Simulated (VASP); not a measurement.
Write the native input for VASP 6.6.1 that does the following.

```
Task                   : single point
Functional             : PBE
Potentials or basis    : VASP PAW PBE potentials, release 64 (Ga_d, Sb)
Cutoff                 : 500 eV
k mesh                 : 9 × 9 × 9
Occupations            : fermi-dirac, width 0.1 eV
Spin                   : no spin polarisation
Dipole correction      : no
Further INCAR settings : ALGO = Normal; EDIFF = 1e-06; NBANDS = 16
```

The structure of GaSb lies in POSCAR:

```
GaSb
1.0
    0.0000000000      3.1077097645      3.1077097645
    3.1077097645      0.0000000000      3.1077097645
    3.1077097645      3.1077097645      0.0000000000
Ga Sb
1 1
Direct
    0.0000000000      0.0000000000      0.0000000000
    0.2500000000      0.2500000000      0.2500000000
```

One way to write it, as run:

INCAR

```
SYSTEM = GaSb
PREC = Accurate
ENCUT = 500
EDIFF = 1E-6
ISMEAR = -1
SIGMA = 0.1
LREAL = .False.
LASPH = .True.
NELM = 120
ALGO = Normal
ISIF = 2
LWAVE = .False.
LCHARG = .False.
GGA = PE
NBANDS = 16
GGA_COMPAT = .False.
```

KPOINTS

```
regular mesh
0
Gamma
  9 9 9
  0 0 0
```

Potentials or basis: VASP PAW PBE potentials, release 64 (Ga_d, Sb).

Launch:

```console
$ cat potpaw_PBE.64/Ga_d/POTCAR potpaw_PBE.64/Sb/POTCAR > POTCAR
$ mpirun -np 1 vasp_std > vasp.out
```

It gave:

```json
{"Pressure": "0.1 GPa", "Band gap on the k mesh": "zero (filled and empty bands touch)"}
```

Caveat: semilocal functionals underestimate gaps, and a narrow one can read as zero; spin-orbit coupling is left out, which moves the levels of the heavy elements.

It took 18 s on 1 thread of Intel Xeon 8481C, on a shared host, peak memory 0.19 GiB.
